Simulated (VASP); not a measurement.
# In (P6_3/mmc) in VASP: a series of runs

In is run at these levels: PBE+D3(BJ); tasks: single point.

Program: VASP 6.6.1. These are calculated values, not measurements. Logs are shortened: lines on timing, memory, paths and dates and some standing lists are left out, and cuts for length are marked.

**1. The cell of the first run**

Symmetry: P6_3/mmc, No. 194, hexagonal system. The conventional cell has a = 3.316 Å, b = 3.316 Å, c = 5.550 Å, α = 90.00°, β = 90.00°, γ = 120.00°. Within 4.4 Å of In (site symmetry -6m2) lie 12 In at 3.32 to 3.37 Å.

This isn't the form of In at room conditions, which is tetragonal.

**2. Single point, PBE+D3(BJ) (uniaxial strain along c: +1.5 %, then relaxed in part)**

INCAR

```
PREC     = Accurate       # precision mode
ENCUT    = 520            # plane-wave cutoff, eV
EDIFF    = 1E-7           # SCF threshold, eV
ISMEAR   = 0              # smearing method
SIGMA    = 0.1            # smearing width, eV
LREAL    = False          # projectors in reciprocal space
LASPH    = True           # aspherical terms in the spheres
NELM     = 80             # most SCF steps
ALGO     = Fast           # electronic algorithm
ISIF     = 2              # what is computed and relaxed
LWAVE    = False          # write WAVECAR
LCHARG   = False          # write CHGCAR
GGA      = PE             # functional
IVDW     = 12             # dispersion correction
NBANDS   = 20             # bands
```

KPOINTS

```
regular mesh
0
Gamma
  15 15 8
```

POSCAR

```
In
1.0
    3.3162851948      0.0000000000      0.0000000000
   -1.6581425974      2.8719872249      0.0000000000
    0.0000000000      0.0000000000      5.5504427043
In
2
Direct
    0.3333333333      0.6666666667      0.2500000000
    0.6666666667      0.3333333333      0.7500000000
```

Potentials or basis: VASP PAW PBE potentials, release 64 (In_d).

On the command line:

```
cat potpaw_PBE.64/In_d/POTCAR > POTCAR
mpirun -np 1 vasp_std > vasp.out
```

OUTCAR:

```text
PREC = Accurate
   ENCUT = 520
   EDIFF = 1E-7
   ISMEAR = 0
   LREAL = False
   LASPH = True
   NELM = 80
   ISIF = 2
   GGA = PE
   IVDW = 12
 IVDW          = 12

 ion  position               nearest neighbor table
   1  0.333  0.667  0.250-   2 3.37   2 3.37   2 3.37   2 3.37   2 3.37   2 3.37
   2  0.667  0.333  0.750-   1 3.37   1 3.37   1 3.37   1 3.37   1 3.37   1 3.37

  LATTYP: Found a hexagonal cell.
 ALAT       =     3.3162851948
 C/A-ratio  =     1.6736928154

  Lattice vectors:

 A1 = (   3.3162851948,   0.0000000000,   0.0000000000)
 A2 = (  -1.6581425974,   2.8719872249,   0.0000000000)
 A3 = (   0.0000000000,   0.0000000000,   5.5504427043)

Analysis of symmetry for initial positions (statically):
=====================================================================
 Subroutine PRICEL returns:
 Original cell was already a primitive cell.

 Routine SETGRP: Setting up the symmetry group for a
 hexagonal supercell.

 Subroutine GETGRP returns: Found 24 space group operations
 (whereof 12 operations were pure point group operations)
 out of a pool of 24 trial point group operations.

The static configuration has the point symmetry D_3d.
 The point group associated with its full space group is D_6h.

Analysis of symmetry for dynamics (positions and initial velocities):
=====================================================================
 Subroutine PRICEL returns:
 Original cell was already a primitive cell.

 Routine SETGRP: Setting up the symmetry group for a
 hexagonal supercell.

 Subroutine GETGRP returns: Found 24 space group operations
 (whereof 12 operations were pure point group operations)
 out of a pool of 24 trial point group operations.

The dynamic configuration has the point symmetry D_3d.
 The point group associated with its full space group is D_6h.

 Subroutine INISYM returns: Found 24 space group operations
 (whereof 12 operations are pure point group operations),
 and found     1 'primitive' translations

----------------------------------------------------------------------------------------

                                     Primitive cell

  volume of cell :      52.8642

  direct lattice vectors                    reciprocal lattice vectors
     3.316285195  0.000000000  0.000000000     0.301542220  0.174095482  0.000000000
    -1.658142597  2.871987225  0.000000000     0.000000000  0.348190964  0.000000000
     0.000000000  0.000000000  5.550442704     0.000000000  0.000000000  0.180165809

  length of vectors
     3.316285195  3.316285195  5.550442704     0.348190964  0.348190964  0.180165809

  position of ions in fractional coordinates (direct lattice)
     0.333333333  0.666666667  0.250000000
     0.666666667  0.333333333  0.750000000

  ion indices of the primitive-cell ions
   primitive index   ion index
                 1           1
                 2           2

----------------------------------------------------------------------------------------

 KPOINTS: regular mesh

Automatic generation of k-mesh.
 Grid dimensions read from file:
 generate k-points for:   15   15    8

 Generating k-lattice:

  Cartesian coordinates                     Fractional coordinates (reciprocal lattice)
     0.020102815  0.011606365  0.000000000     0.066666667  0.000000000  0.000000000
     0.000000000  0.023212731  0.000000000     0.000000000  0.066666667  0.000000000
     0.000000000  0.000000000  0.022520726     0.000000000  0.000000000  0.125000000

  Length of vectors
     0.023212731  0.023212731  0.022520726

  Shift w.r.t. Gamma in fractional coordinates (k-lattice)
     0.000000000  0.000000000  0.000000000

 Subroutine IBZKPT returns following result:
 ===========================================

 Found    135 irreducible k-points:

 Following reciprocal coordinates:
            Coordinates               Weight
  0.000000  0.000000  0.000000      1.000000
  0.066667  0.000000  0.000000      6.000000
  0.133333  0.000000  0.000000      6.000000
  0.200000 -0.000000  0.000000      6.000000
  0.266667  0.000000  0.000000      6.000000
  0.333333 -0.000000  0.000000      6.000000
[... 16 lines left out ...]
  0.333333  0.200000  0.000000     12.000000
  0.400000  0.200000  0.000000      6.000000
 [... further k-points ...]
   k-points           NKPTS =    135   k-points in BZ     NKDIM =    135   number of bands    NBANDS=     20
   number of dos      NEDOS =    301   number of ions     NIONS =      2
   total plane-waves  NPLWV =  32928
   dimension x,y,z NGX =    28 NGY =   28 NGZ =   42
   dimension x,y,z NGXF=    56 NGYF=   56 NGZF=   84
   ions per type =               2
   NGX,Y,Z   is equivalent  to a cutoff of  14.04, 14.04, 12.58 a.u.
   NGXF,Y,Z  is equivalent  to a cutoff of  28.07, 28.07, 25.16 a.u.
 SYSTEM =  unknown system
   PREC   = accura    normal or accurate (medium, high low for compatibility)
   ISTART =      0    job   : 0-new  1-cont  2-samecut
   ICHARG =      2    charge: 1-file 2-atom 10-const
   ISPIN  =      1    spin polarized calculation?
   LNONCOLLINEAR =      F non collinear calculations
   LSORBIT =      F    spin-orbit coupling
   LASPH  =      T    aspherical Exc in radial PAW
   ENCUT  =  520.0 eV  38.22 Ry    6.18 a.u.   6.17  6.17 10.32*2*pi/ulx,y,z
   NELM   =     80;   NELMIN=  2; NELMDL= -5     # of ELM steps
   EDIFF  = 0.1E-06   stopping-criterion for ELM
   LREAL  =      F    real-space projection
   EDIFFG = 0.1E-05   stopping-criterion for IOM
   NSW    =      0    number of steps for IOM
   IBRION =     -1    ionic relax: 0-MD 1-quasi-New 2-CG
   NFREE  =      0    steps in history (QN), initial steepest desc. (CG)
   ISIF   =      2    stress and relaxation
   ISYM   =      2    0-nonsym 1-usesym 2-fastsym
   POTIM  = 0.5000    time-step for ionic-motion
   TEBEG  =    0.0;   TEEND  =   0.0 temperature during run
   PSTRESS=    0.0 pullay stress
   NELECT =      26.0000    total number of electrons
   NUPDOWN=      -1.0000    fix difference up-down
   EMIN   =  10.00;   EMAX   =-10.00  energy-range for DOS
   EFERMI =   0.00;   METHOD = LEGACY
   ISMEAR =     0;   SIGMA  =   0.10  broadening in eV -4-tet -1-fermi 0-gaus
   EFERMI_NEDOS =   21; number of points for ismear=-14 and -15
   IALGO  =     68    algorithm
   IMIX   =      4    mixing-type and parameters
     AMIX     =   0.40;   BMIX     =  1.00
     AMIX_MAG =   1.60;   BMIX_MAG =  1.00
  volume/ion in A,a.u.               =      26.43       178.37
  Fermi-wavevector in a.u.,A,eV,Ry     =   1.292246  2.441991 22.720374  1.669900
  Thomas-Fermi vector in A             =   2.423966
   LORBIT       =      0    0 simple, 1 ext, 2 COOP (PROOUT), +10 PAW based schemes
   GGA     = PE    functional components
   LHFCALC =     F    Hartree Fock is set to
   AEXX    =    0.0000 exact exchange contribution
   IVDW    =    12    specifies the selected vdW correction
   LEPSILON=     F    determine dielectric tensor
   LRPA    =     F    only Hartree local field effects (RPA)
 non-spin polarized calculation
 RMM-DIIS sequential band-by-band and
 Gauss-broadening in eV      SIGMA  =   0.10
  energy-cutoff  :      520.00
  volume of cell :       52.86
 maximum number of plane-waves:      1438
 NGX is ok and might be reduce to    28

 number of electron      26.0000011 magnetization

 Free energy of the ion-electron system (eV)
  ---------------------------------------------------
  ext. energy  EPLUGINS =         0.00000000
  ---------------------------------------------------
  free energy    TOTEN  =        -5.09776400 eV

  energy without entropy =       -5.09245455  energy(sigma->0) =       -5.09510928

 E-fermi :   7.4225     XC(G=0): -10.2051

 val. band max:        7.4189316687   @ k =   0.2667   0.2000   0.0000
 cond. band min:       7.4453028140   @ k =   0.3333   0.0667   0.5000
 fundamental gap:      0.0263711453
 Fermi energy:         7.4225492904

 k-point     1 :       0.0000    0.0000    0.0000
  band No.  band energies     occupation
      1      -7.2837      2.00000
      2      -7.2369      2.00000
      3      -7.1926      2.00000
      4      -7.1926      2.00000
      5      -7.1670      2.00000
      6      -7.1670      2.00000
[... 12 lines left out ...]
     19      18.4074      0.00000
     20      18.9382      0.00000

 k-point     2 :       0.0667    0.0000    0.0000
  band No.  band energies     occupation
      1      -7.2770      2.00000
      2      -7.2365      2.00000
      3      -7.1884      2.00000
      4      -7.1795      2.00000
      5      -7.1670      2.00000
      6      -7.1546      2.00000
[... 12 lines left out ...]
     19      18.8983      0.00000
     20      19.3333      0.00000

 k-point     3 :       0.1333    0.0000    0.0000
  band No.  band energies     occupation
      1      -7.2764      2.00000
      2      -7.2268      2.00000
      3      -7.1826      2.00000
      4      -7.1517      2.00000
      5      -7.1424      2.00000
      6      -7.1192      2.00000
[... 12 lines left out ...]
     19      18.2905      0.00000
     20      19.0994      0.00000

 k-point     4 :       0.2000   -0.0000    0.0000
  band No.  band energies     occupation
      1      -7.3019      2.00000
      2      -7.2019      2.00000
      3      -7.1845      2.00000
      4      -7.1524      2.00000
      5      -7.1263      2.00000
      6      -7.1052      2.00000
[... 12 lines left out ...]
     19      17.7525      0.00000
     20      18.7456      0.00000

 k-point     5 :       0.2667    0.0000    0.0000
  band No.  band energies     occupation
      1      -7.3361      2.00000
      2      -7.2153      2.00000
      3      -7.1959      2.00000
      4      -7.1473      2.00000
      5      -7.1464      2.00000
      6      -7.0472      2.00000
[... 12 lines left out ...]
     19      17.0525      0.00000
     20      18.5874      0.00000
[... 353 lines left out ...]
      6      -7.0729      2.00000
[... 12 lines left out ...]
     19      15.4019      0.00000
     20      19.8753      0.00000

 k-point    22 :       0.2667    0.2000    0.0000
  band No.  band energies     occupation
      1      -7.2774      2.00000
      2      -7.2707      2.00000
      3      -7.2073      2.00000
      4      -7.1794      2.00000
      5      -7.0941      2.00000
      6      -7.0773      2.00000
[... 12 lines left out ...]
     19      14.6911      0.00000
     20      19.9061      0.00000

 k-point    23 :       0.3333    0.2000    0.0000
  band No.  band energies     occupation
      1      -7.3015      2.00000
      2      -7.2846      2.00000
      3      -7.1757      2.00000
      4      -7.1753      2.00000
      5      -7.0984      2.00000
      6      -7.0792      2.00000
[... 12 lines left out ...]
     19      14.3427      0.00000
     20      19.7399      0.00000

 k-point    24 :       0.4000    0.2000    0.0000
  band No.  band energies     occupation
      1      -7.3100      2.00000
      2      -7.2895      2.00000
      3      -7.1718      2.00000
      4      -7.1653      2.00000
      5      -7.1080      2.00000
      6      -7.0662      2.00000
[... 12 lines left out ...]
     19      14.2364      0.00000
     20      19.6790      0.00000

 [... further k-points ...]

------------------------ aborting loop because EDIFF is reached ----------------------------------------

 Edisp (eV)   -0.66919

 E8    (eV) :    -0.3340

  FORCE on cell =-STRESS in cart. coord.  units (eV):
  Direction    XX          YY          ZZ          XY          YZ          ZX
  --------------------------------------------------------------------------------------
  -------------------------------------------------------------------------------------
  Total      -0.01445    -0.01445    -0.30123     0.00000    -0.00000     0.00000
  in kB      -0.43794    -0.43794    -9.12944     0.00000    -0.00000     0.00000
  external pressure =       -3.34 kB  Pullay stress =        0.00 kB

 VOLUME and BASIS-vectors are now :
 -----------------------------------------------------------------------------
  energy-cutoff  :      520.00
  volume of cell :       52.86
      direct lattice vectors                 reciprocal lattice vectors
     3.316285195  0.000000000  0.000000000     0.301542220  0.174095482  0.000000000
    -1.658142597  2.871987225  0.000000000     0.000000000  0.348190964  0.000000000
     0.000000000  0.000000000  5.550442704     0.000000000  0.000000000  0.180165809

 POSITION                                       TOTAL-FORCE (eV/Angst)
 -----------------------------------------------------------------------------------
     -0.00000      1.91466      1.38761        -0.000000      0.000000      0.000000
      1.65814      0.95733      4.16283         0.000000      0.000000      0.000000
 -----------------------------------------------------------------------------------
    total drift:                               -0.000000      0.000000      0.000000

  FREE ENERGIE OF THE ION-ELECTRON SYSTEM (eV)
  ---------------------------------------------------
  free  energy   TOTEN  =        -5.7669530505 eV

  energy  without entropy=       -5.7616436056  energy(sigma->0) =       -5.76429833
```

Run time: 2.1 min. Hardware: 1 thread of AMD EPYC 9R45 (Zen 5), shared host; peak memory 0.23 GiB.

Results:

```yaml
Free_energy: -5.7670 eV
Pressure: -0.3 GPa
Band_gap_on_the_k_mesh: zero (bands 13 and 14 overlap by 6.03 eV)
Dispersion_energy_per_atom: -0.335 eV
```

Stress tensor (GPa, compression positive):
```
-0.04  0.00  0.00
 0.00 -0.04  0.00
 0.00  0.00 -0.91
```

Levels at points of the mesh, in eV from the Fermi level:
```
           k point  band 10  band 11  band 12  band 13  band 14  band 15  band 16  band 17
(0.00, 0.00, 0.00)   -14.34    -9.49    -4.59    -3.43     8.58     8.58     9.98    10.36
(0.00, 0.00, 0.50)   -14.40    -8.16    -8.16     2.71     2.71     9.55     9.55     9.55
```

Caveat: the cell differs from its parent crystal (uniaxial strain along c: +1.5 %, then relaxed in part); spin-orbit coupling is left out, which moves the levels of the heavy elements.

**3. Single point, PBE+D3(BJ) (uniaxial strain along c: +1.5 %)**

INCAR

```
SYSTEM = In
ALGO = Fast
EDIFF = 1E-6
ENCUT = 520
GGA = PE
ISIF = 2
ISMEAR = 0
IVDW = 12
LASPH = .True.
LCHARG = .False.
LREAL = .False.
LWAVE = .False.
NBANDS = 20
NELM = 80
PREC = Accurate
SIGMA = 0.1
```

KPOINTS

```
k-points
0
Gamma
  15 15 8
  0 0 0
```

POSCAR is that of step 2.

Potentials or basis: VASP PAW PBE potentials, release 64 (In_d).

On the command line:

```
cat potpaw_PBE.64/In_d/POTCAR > POTCAR
mpirun -np 1 vasp_std > vasp.out
```

OUTCAR:

```text
SYSTEM = In
   EDIFF = 1E-6
   ENCUT = 520
   GGA = PE
   ISIF = 2
   ISMEAR = 0
   IVDW = 12
   LASPH = .True.
   LREAL = .False.
   NELM = 80
   PREC = Accurate
 IVDW          = 12

 ion  position               nearest neighbor table
   1  0.333  0.667  0.250-   2 3.37   2 3.37   2 3.37   2 3.37   2 3.37   2 3.37
   2  0.667  0.333  0.750-   1 3.37   1 3.37   1 3.37   1 3.37   1 3.37   1 3.37

  LATTYP: Found a hexagonal cell.
 ALAT       =     3.3162851948
 C/A-ratio  =     1.6736928154

  Lattice vectors:

 A1 = (   3.3162851948,   0.0000000000,   0.0000000000)
 A2 = (  -1.6581425974,   2.8719872249,   0.0000000000)
 A3 = (   0.0000000000,   0.0000000000,   5.5504427043)

Analysis of symmetry for initial positions (statically):
=====================================================================
 Subroutine PRICEL returns:
 Original cell was already a primitive cell.

 Routine SETGRP: Setting up the symmetry group for a
 hexagonal supercell.

 Subroutine GETGRP returns: Found 24 space group operations
 (whereof 12 operations were pure point group operations)
[... 164 lines left out ...]
  free energy    TOTEN  =        -5.09776540 eV

  energy without entropy =       -5.09245606  energy(sigma->0) =       -5.09511073

 E-fermi :   7.4226     XC(G=0): -10.2051

 val. band max:        7.4189523060   @ k =   0.2667   0.2000   0.0000
 cond. band min:       7.4453632605   @ k =   0.3333   0.0667   0.5000
 fundamental gap:      0.0264109546
 Fermi energy:         7.4226048482

 k-point     1 :       0.0000    0.0000    0.0000
  band No.  band energies     occupation
      1      -7.2831      2.00000
      2      -7.2363      2.00000
      3      -7.1919      2.00000
      4      -7.1919      2.00000
      5      -7.1664      2.00000
      6      -7.1664      2.00000
[... 541 lines left out ...]
     19      14.2364      0.00000
     20      19.6791      0.00000

 [... further k-points ...]

------------------------ aborting loop because EDIFF is reached ----------------------------------------

 Edisp (eV)   -0.66919

 E8    (eV) :    -0.3340

  FORCE on cell =-STRESS in cart. coord.  units (eV):
  Direction    XX          YY          ZZ          XY          YZ          ZX
  --------------------------------------------------------------------------------------
  -------------------------------------------------------------------------------------
  Total      -0.04561    -0.04561    -0.33524     0.00000    -0.00000     0.00000
  in kB      -1.38233    -1.38233   -10.16036     0.00000    -0.00000     0.00000
  external pressure =       -4.31 kB  Pullay stress =        0.00 kB

 VOLUME and BASIS-vectors are now :
 -----------------------------------------------------------------------------
  energy-cutoff  :      520.00
  volume of cell :       52.86
      direct lattice vectors                 reciprocal lattice vectors
     3.316285195  0.000000000  0.000000000     0.301542220  0.174095482  0.000000000
    -1.658142597  2.871987225  0.000000000     0.000000000  0.348190964  0.000000000
     0.000000000  0.000000000  5.550442704     0.000000000  0.000000000  0.180165809

 POSITION                                       TOTAL-FORCE (eV/Angst)
 -----------------------------------------------------------------------------------
     -0.00000      1.91466      1.38761        -0.000000      0.000000      0.000000
      1.65814      0.95733      4.16283         0.000000      0.000000      0.000000
 -----------------------------------------------------------------------------------
    total drift:                               -0.000000      0.000000      0.000000

  FREE ENERGIE OF THE ION-ELECTRON SYSTEM (eV)
  ---------------------------------------------------
  free  energy   TOTEN  =        -5.7669544546 eV

  energy  without entropy=       -5.7616451100  energy(sigma->0) =       -5.76429978
```

OSZICAR:

```text
N       E                     dE             d eps       ncg     rms          rms(c)
DAV:   1     0.212578192339E+03    0.21258E+03   -0.13245E+04  5416   0.181E+03
DAV:   2     0.108805560395E+02   -0.20170E+03   -0.19796E+03  5456   0.378E+02
DAV:   3    -0.467555405008E+01   -0.15556E+02   -0.15442E+02  6252   0.119E+02
DAV:   4    -0.512711795177E+01   -0.45156E+00   -0.45134E+00  6560   0.221E+01
DAV:   5    -0.515181076376E+01   -0.24693E-01   -0.24692E-01  7884   0.432E+00    0.327E+00
RMM:   6    -0.510682918046E+01    0.44982E-01   -0.74594E-02  6373   0.360E+00    0.171E+00
RMM:   7    -0.509786380854E+01    0.89654E-02   -0.32054E-02  6099   0.192E+00    0.304E-01
RMM:   8    -0.509754912931E+01    0.31468E-03   -0.45858E-03  7166   0.104E+00    0.101E-01
RMM:   9    -0.509770621931E+01   -0.15709E-03   -0.16055E-03  7949   0.355E-01    0.798E-02
RMM:  10    -0.509775818609E+01   -0.51967E-04   -0.61101E-04  6684   0.406E-01    0.745E-02
RMM:  11    -0.509774920102E+01    0.89851E-05   -0.25389E-04  7164   0.179E-01    0.376E-02
RMM:  12    -0.509776294415E+01   -0.13743E-04   -0.13445E-04  7928   0.107E-01    0.551E-02
RMM:  13    -0.509776540925E+01   -0.24651E-05   -0.27821E-05  7405   0.435E-02    0.457E-02
RMM:  14    -0.509776693675E+01   -0.15275E-05   -0.49615E-06  4913   0.245E-02    0.393E-02
RMM:  15    -0.509776568524E+01    0.12515E-05   -0.18159E-06  3283   0.155E-02    0.330E-02
RMM:  16    -0.509776540292E+01    0.28232E-06   -0.10778E-06  3205   0.102E-02
   1 F= -.57669545E+01 E0= -.57642998E+01  d E =-.530934E-02
```

It took 92 s on 1 thread of AMD EPYC 9R45 (Zen 5), shared host; peak memory 0.23 GiB.

What came out:

```yaml
Free_energy: -5.7670 eV
Pressure: -0.4 GPa
Band_gap_on_the_k_mesh: zero (bands 13 and 14 overlap by 6.03 eV)
Dispersion_energy_per_atom: -0.335 eV
```

Caveat: the cell differs from its parent crystal (uniaxial strain along c: +1.5 %); spin-orbit coupling is left out, which moves the levels of the heavy elements.

(Part 1 of 2 ends here.)

The gap in the log of VASP goes by the Fermi energy; the results here count the filled bands.